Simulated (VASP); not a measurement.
# AlGaN2 (P1) in VASP: single point with LDA

Aim: the single point of AlGaN2 with LDA.

All numbers are computed with VASP 6.6.1; they aren't measurements. Logs are shortened: lines on timing, memory, paths and dates and some standing lists are left out, and cuts for length are marked.

## Step 1: The cell of the first run

The typed cell holds 8 atoms: a = 3.119 Å, b = 3.119 Å, c = 10.183 Å, α = 83.16°, β = 85.12°, γ = 60.00°.

## Step 2: Single point, LDA

INCAR reads:

```
PREC = Accurate ; ENCUT = 600
EDIFF = 1E-6 ; ISMEAR = 0
SIGMA = 0.05 ; LREAL = F
LASPH = T ; NELM = 120
ALGO = Normal ; ISIF = 2
LWAVE = F ; LCHARG = T
LELF = T ; LVHAR = T
NBANDS = 36 ; GGA_COMPAT = F
```

KPOINTS reads:

```
Automatic mesh
0
Gamma
  8 8 3
```

POSCAR reads:

```
AlGaN2
1.0
   -3.1189806627      0.0000000000      0.0000000000
   -1.5594903314     -2.7011164878      0.0000000000
   -0.8663835174     -0.9003721626     10.1058717839
Al Ga N
2 2 4
Direct
   -0.0385759138     -0.1157277413      0.3471832238
   -0.0941314693     -0.2823944079      0.8471832238
    0.6559962431      0.6346553961      0.0960338117
    0.6004406876      0.4679887294      0.5960338117
    0.5662325695      0.3653643751      0.9039068746
    0.6217881250      0.5320310418      0.4039068746
   -0.0178751217     -0.0536253650      0.1608760949
   -0.0734306772     -0.2202920316      0.6608760949
```

Potentials or basis: VASP PAW LDA potentials, release 64 (Al, Ga_d, N).

The run is started by

```bash
$ cat potpaw_LDA.64/Al/POTCAR potpaw_LDA.64/Ga_d/POTCAR potpaw_LDA.64/N/POTCAR > POTCAR
$ mpirun -np 1 vasp_std > vasp.out
```

OUTCAR:

```text
PREC = Accurate
   ENCUT = 600
   EDIFF = 1E-6
   ISMEAR = 0
   LREAL = F
   LASPH = T
   NELM = 120
   ISIF = 2

 ion  position               nearest neighbor table
   1  0.961  0.884  0.347-   7 1.88   6 1.89   6 1.89   6 1.89   4 3.09   4 3.09   4 3.09   3 3.11
                             3 3.11   3 3.11
   2  0.906  0.718  0.847-   8 1.88   5 1.89   5 1.89   5 1.89   3 2.61   4 3.11   4 3.11   4 3.11

   3  0.656  0.635  0.096-   7 1.92   7 1.92   7 1.92   5 2.31   2 2.61   1 3.11   1 3.11   1 3.11

   4  0.600  0.468  0.596-   8 1.92   8 1.92   8 1.92   6 1.94   1 3.09   1 3.09   1 3.09   2 3.11
                             2 3.11   2 3.11
   5  0.566  0.365  0.904-   2 1.89   2 1.89   2 1.89   3 2.31
   6  0.622  0.532  0.404-   1 1.89   1 1.89   1 1.89   4 1.94
   7  0.982  0.946  0.161-   1 1.88   3 1.92   3 1.92   3 1.92
   8  0.927  0.780  0.661-   2 1.88   4 1.92   4 1.92   4 1.92

  LATTYP: Found a triclinic cell.
 ALAT       =     3.1189806627
 B/A-ratio  =     1.0000000000
 C/A-ratio  =     3.3818115781
 COS(alpha) =     0.0328555002
 COS(beta)  =     0.2628440019
 COS(gamma) =     0.5000000000

  Lattice vectors:

 A1 = (   1.5594903313,  -2.7011164878,   0.0000000000)
 A2 = (  -1.5594903314,  -2.7011164878,   0.0000000000)
 A3 = (   2.4258738487,  -1.8007443252, -10.1058717839)

Analysis of symmetry for initial positions (statically):
=====================================================================
 Subroutine PRICEL returns:
 Original cell was already a primitive cell.

 Routine SETGRP: Setting up the symmetry group for a
 triclinic supercell.

 Subroutine GETGRP returns: Found  1 space group operations
 (whereof  1 operations were pure point group operations)
 out of a pool of  2 trial point group operations.

The static configuration has the point symmetry C_1 .

Analysis of symmetry for dynamics (positions and initial velocities):
=====================================================================
 Subroutine PRICEL returns:
 Original cell was already a primitive cell.

 Routine SETGRP: Setting up the symmetry group for a
 triclinic supercell.

 Subroutine GETGRP returns: Found  1 space group operations
 (whereof  1 operations were pure point group operations)
 out of a pool of  2 trial point group operations.

The dynamic configuration has the point symmetry C_1 .

[... 112 lines left out ...]
   EDIFFG = 0.1E-04   stopping-criterion for IOM
   NSW    =      0    number of steps for IOM
   IBRION =     -1    ionic relax: 0-MD 1-quasi-New 2-CG
   NFREE  =      0    steps in history (QN), initial steepest desc. (CG)
   ISIF   =      2    stress and relaxation
   ISYM   =      2    0-nonsym 1-usesym 2-fastsym
   POTIM  = 0.5000    time-step for ionic-motion
   TEBEG  =    0.0;   TEEND  =   0.0 temperature during run
   PSTRESS=    0.0 pullay stress
   NELECT =      52.0000    total number of electrons
   NUPDOWN=      -1.0000    fix difference up-down
   EMIN   =  10.00;   EMAX   =-10.00  energy-range for DOS
   EFERMI =   0.00;   METHOD = LEGACY
   ISMEAR =     0;   SIGMA  =   0.05  broadening in eV -4-tet -1-fermi 0-gaus
   EFERMI_NEDOS =   21; number of points for ismear=-14 and -15
   IALGO  =     38    algorithm
   IMIX   =      4    mixing-type and parameters
     AMIX     =   0.40;   BMIX     =  1.00
     AMIX_MAG =   1.60;   BMIX_MAG =  1.00
  volume/ion in A,a.u.               =      10.64        71.82
  Fermi-wavevector in a.u.,A,eV,Ry     =   1.388991  2.624812 26.249656  1.929295
  Thomas-Fermi vector in A             =   2.513064
   LORBIT       =      0    0 simple, 1 ext, 2 COOP (PROOUT), +10 PAW based schemes
   GGA     = CA    functional components
   LHFCALC =     F    Hartree Fock is set to
   AEXX    =    0.0000 exact exchange contribution
   IVDW    =     0    specifies the selected vdW correction
   LEPSILON=     F    determine dielectric tensor
   LRPA    =     F    only Hartree local field effects (RPA)
 non-spin polarized calculation
 Gauss-broadening in eV      SIGMA  =   0.05
  energy-cutoff  :      600.00
  volume of cell :       85.14
 maximum number of plane-waves:      2865
 NGX is ok and might be reduce to    28
   NGX = 13   NGY = 13   NGZ = 41

 number of electron      52.0000005 magnetization

 Free energy of the ion-electron system (eV)
  ---------------------------------------------------
  ext. energy  EPLUGINS =         0.00000000
  ---------------------------------------------------
  free energy    TOTEN  =       -59.55677703 eV

  energy without entropy =      -59.55677703  energy(sigma->0) =      -59.55677703

 E-fermi :   6.1065     XC(G=0): -11.8664

 val. band max:        5.8501936316   @ k =   0.0000   0.0000   0.0000
 cond. band min:       8.2940528120   @ k =   0.5000   0.5000   0.3333
 fundamental gap:      2.4438591804
 Fermi energy:         6.1065184853

 k-point     1 :       0.0000    0.0000    0.0000
  band No.  band energies     occupation
      1      -9.9684      2.00000
      2      -9.4450      2.00000
      3      -8.8485      2.00000
      4      -8.3292      2.00000
      5      -7.9225      2.00000
      6      -7.8692      2.00000
[... 925 lines left out ...]
     35      15.6386      0.00000
     36      16.1976      0.00000

 [... further k-points ...]

------------------------ aborting loop because EDIFF is reached ----------------------------------------

  FORCE on cell =-STRESS in cart. coord.  units (eV):
  Direction    XX          YY          ZZ          XY          YZ          ZX
  --------------------------------------------------------------------------------------
  -------------------------------------------------------------------------------------
  Total       -1.2388760     -1.5875082      1.6930612     -1.7622340      1.7981216      1.2532594
  in kB      -23.3135622    -29.8742342     31.8605643    -33.1622799     33.8376237     23.5842347
  external PRESSURE =      -7.1090773 kB  Pullay stress =       0.0000000 kB

 VOLUME and BASIS-vectors are now :
 -----------------------------------------------------------------------------
  energy-cutoff  :      600.00
  volume of cell :       85.14
      direct lattice vectors                 reciprocal lattice vectors
    -3.118980663  0.000000000  0.000000000    -0.320617570  0.185108640 -0.010994708
    -1.559490331 -2.701116488  0.000000000     0.000000000 -0.370217280 -0.032984125
    -0.866383517 -0.900372163 10.105871784     0.000000000  0.000000000  0.098952374

 POSITION                                       TOTAL-FORCE (eV/Angst)
 -----------------------------------------------------------------------------------
     -4.67847     -2.70112      3.50859        -0.019435      0.041191      0.223638
     -4.67847     -2.70112      8.56153        -0.382621      0.036603     -0.721528
     -3.11898     -1.80074      0.97051         0.925605      0.407942      0.062414
     -3.11898     -1.80074      6.02344        -0.015451     -0.009772      0.205086
     -3.11898     -1.80074      9.13477        -0.312903     -0.713009      0.554169
     -3.11898     -1.80074      4.08183        -0.015293      0.003043     -0.201351
     -4.67847     -2.70112      1.62579        -0.197774      0.268740      0.065680
     -4.67847     -2.70112      6.67873         0.017871     -0.034738     -0.188108
 -----------------------------------------------------------------------------------
    total drift:                               -0.000162     -0.000212     -0.000462

  FREE ENERGIE OF THE ION-ELECTRON SYSTEM (eV)
  ---------------------------------------------------
  free  energy   TOTEN  =       -59.5567770331 eV

  energy  without entropy=      -59.5567770331  energy(sigma->0) =      -59.55677703
```

It took 12 min on 1 thread of Oxide Virtual Turin-like, shared host; peak memory 0.38 GiB.

Results:

| Quantity | Value |
| --- | --- |
| Free energy | -59.5568 eV |
| Pressure | -0.7 GPa |
| Largest force | 1.013 eV/Å |
| Band gap on the k mesh | 2.44 eV (least direct gap 2.67 eV) |

Forces on the atoms (eV/Å):
```
Al  -0.019  0.041  0.224
Al  -0.383  0.037 -0.722
Ga   0.926  0.408  0.062
Ga  -0.015 -0.010  0.205
N   -0.313 -0.713  0.554
N   -0.015  0.003 -0.201
N   -0.198  0.269  0.066
N    0.018 -0.035 -0.188
```

Caveat: the stress differs along the axes, from -3 to 3 GPa; forces of over 1 eV/Å act on the atoms, so gaps and moduli don't describe the material at rest.
